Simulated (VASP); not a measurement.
Input of a VASP 6.6.1 run:

POSCAR

```
TiTe2
1.0
    3.7841921053      0.0000000000      0.0000000000
   -1.8920960526      3.2772064960      0.0000000000
    0.0000000000      0.0000000000     31.0348229728
Ti Te
1 2
Direct
    0.0000000000      0.0000000000      0.2899968209
    0.3333333333      0.6666666667      0.3454681695
    0.6666666667      0.3333333333      0.2345254724
```

INCAR.step1

```
PREC     = Accurate       # precision mode
ENCUT    = 550            # plane-wave cutoff, eV
ISMEAR   = -1             # smearing method
SIGMA    = 0.02           # smearing width, eV
LREAL    = False          # projectors in reciprocal space
LASPH    = True           # aspherical terms in the spheres
NELM     = 120            # most SCF steps
LDIPOL   = True         
IDIPOL   = 3            
DIPOL    = 0.5 0.5 0.290
GGA      = PE             # functional
ALGO     = Normal         # electronic algorithm
EDIFF    = 1E-5           # SCF threshold, eV
LWAVE    = True           # write WAVECAR
LCHARG   = False          # write CHGCAR
GGA_COMPAT= False        
IBRION   = 2              # ionic algorithm
ISIF     = 3              # what is computed and relaxed
EDIFFG   = -0.005         # ionic threshold
NELMIN   = 4            
NSW      = 100            # ionic steps
NELMDL   = -8           
LATTICE_CONSTRAINTS= .TRUE. .TRUE. .FALSE.
```

Contents of INCAR.step2:

```
PREC     = Accurate       # precision mode
ENCUT    = 550            # plane-wave cutoff, eV
EDIFF    = 1E-7           # SCF threshold, eV
ISMEAR   = -1             # smearing method
SIGMA    = 0.02           # smearing width, eV
LREAL    = False          # projectors in reciprocal space
LASPH    = True           # aspherical terms in the spheres
NELM     = 120            # most SCF steps
ALGO     = Normal         # electronic algorithm
ISIF     = 3              # what is computed and relaxed
LWAVE    = False          # write WAVECAR
LCHARG   = False          # write CHGCAR
LDIPOL   = True         
IDIPOL   = 3            
DIPOL    = 0.5 0.5 0.290
METAGGA  = R2SCAN         # meta-GGA
LMIXTAU  = True         
IBRION   = 2              # ionic algorithm
NSW      = 80             # ionic steps
EDIFFG   = -0.005         # ionic threshold
ISTART   = 1            
GGA_COMPAT= False        
NELMIN   = 4            
LATTICE_CONSTRAINTS= .TRUE. .TRUE. .FALSE.
```

KPOINTS

```
regular mesh
0
Gamma
  12 12 1
```

Potentials or basis: VASP PAW PBE potentials, release 64 (Ti_sv, Te).

Run with:

```console
$ cat potpaw_PBE.64/Ti_sv/POTCAR potpaw_PBE.64/Te/POTCAR > POTCAR
$ cp INCAR.step1 INCAR
$ mpirun -np 1 vasp_std > vasp.out
$ cp INCAR.step2 INCAR
$ mpirun -np 1 vasp_std > vasp.out
```

Question: What does it give for the space group after relaxing (to 0.1 Å)?

Answer: P-3m1 (No. 164).

Question: Estimate the relaxed cell.

Answer: a = 3.791 Å, b = 3.791 Å, c = 31.035 Å, α = 90.00°, β = 90.00°, γ = 120.00°.

Question: What does it give for the band gap on the k mesh?

Answer: Zero (bands 12 and 13 overlap by 0.43 eV).

Step by step:
```tsv
step	energy change (eV)	largest force (eV/Å)	pressure (GPa)	volume (Å³)
1	0.0000	0.0890	-0.06	384.88
2	-0.0005	0.0402	0.00	384.36
3	-0.0006	0.0212	0.02	384.15
4	-0.0010	0.0122	0.00	385.34
5	-0.0010	0.0057	-0.01	386.24
6	-0.0010	0.0052	-0.01	386.31
7	-0.0010	0.0022	0.00	386.25
```

Caveat: the relaxation moved the vacuum too, so the length across it says nothing of the material; the PAW data sets were made with another functional, which shifts forces and pressure a little; spin-orbit coupling is left out, which moves the levels of the heavy elements.

Time and hardware: the r2SCAN cell relaxation behind this (3 atoms in its input) took 78 min (wall time) on one MPI rank of AMD EPYC 9R45 (Zen 5). The host was shared, so the time is rough.
